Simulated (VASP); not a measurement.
A run of VASP 6.6.1 is set up as follows.

Contents of INCAR:

```
SYSTEM = AlV3Co2Ni4
PREC = Accurate ; ENCUT = 520
EDIFF = 1E-6 ; ISMEAR = 0
SIGMA = 0.1 ; LREAL = Auto
LASPH = .TRUE. ; NELM = 80
ALGO = Fast ; ISIF = 2
LWAVE = .FALSE. ; LCHARG = .FALSE.
GGA = PS ; NBANDS = 116
LUSENCCL = .FALSE.
```

The input KPOINTS:

```
regular mesh
0
G
  3 4 4
  0 0 0
```

File POSCAR:

```
AlV3Co2Ni4
1.0
   -5.3150130000      3.6699440000      1.7228300000
    5.3138480000      3.6725640000     -1.7315660000
   -1.7750160000     -3.6644110000     -5.1895900000
Al V Co Ni
2 6 4 8
Direct
    0.4473288054      0.1520160934      0.0793338167
    0.9314096291      0.6233675759      0.0793224172
    0.2101294015      0.4065898176      0.5976936931
    0.6902064073      0.9036093360      0.6072596637
    0.4119986338      0.7864286504      0.2041819637
    0.9778053850      0.0024151458      0.9898877409
    0.7575852366      0.2681909253      0.5226942609
    0.8146730010      0.6197643123      0.4303952293
    0.1008591666      0.7061602902      0.8108113573
    0.5930464783      0.1797541696      0.7756678284
    0.6353693447      0.5497758459      0.6921799156
    0.8999282942      0.3058880742      0.2160807333
    0.0607051220      0.3501194369      0.9004960919
    0.5455719582      0.8485390923      0.9080134338
    0.1516556097      0.0517970248      0.6913012603
    0.2427230023      0.7470976426      0.5011779558
    0.2967843205      0.0874339814      0.3749796770
    0.3455035670      0.4473667688      0.2976165863
    0.8502524917      0.9503175534      0.2992045933
    0.5065052144      0.5027273859      0.0043065051
```

Potentials or basis: VASP PAW PBE potentials, release 64 (Al, V_sv, Co, Ni).

Command:

```console
$ cat potpaw_PBE.64/Al/POTCAR potpaw_PBE.64/V_sv/POTCAR potpaw_PBE.64/Co/POTCAR potpaw_PBE.64/Ni/POTCAR > POTCAR
$ mpirun -np 1 vasp_std > vasp.out
```

What does it give for the band gap on the k mesh?

Zero (bands 100 and 101 overlap by 0.06 eV).

Estimate the largest force.

0.077 eV/Å.

What does it give for the pressure?

0.0 GPa.

Forces on the atoms (eV/Å):
```
Al  -0.027 -0.014  0.016
Al   0.004  0.037  0.016
V    0.013 -0.030  0.007
V    0.018 -0.006 -0.065
V   -0.006  0.006 -0.006
V    0.002  0.013 -0.008
V   -0.006  0.028 -0.057
V    0.037 -0.004 -0.023
Co   0.010 -0.028 -0.009
Co  -0.018  0.005 -0.001
Co  -0.026 -0.018  0.070
Co   0.015 -0.017 -0.006
Ni  -0.016  0.023  0.012
Ni   0.023 -0.024  0.006
Ni   0.013  0.017 -0.012
Ni   0.008  0.023 -0.016
Ni   0.015 -0.035  0.022
Ni   0.000  0.027  0.011
Ni  -0.023  0.002  0.002
Ni  -0.034 -0.003  0.042
```

Caveat: the PAW data sets were made with another functional, which shifts forces and pressure a little; the run has no spin polarisation. Spin polarisation is off, so any magnetic state and its effect on volume and gap are missing.

The PBEsol single point behind this (20 atoms in its input) took 16 min (wall time) on one NVIDIA H100 GPU, with one MPI rank of AMD EPYC 7R13 (Zen 3). The host and GPU were shared with other jobs, which can slow a run.
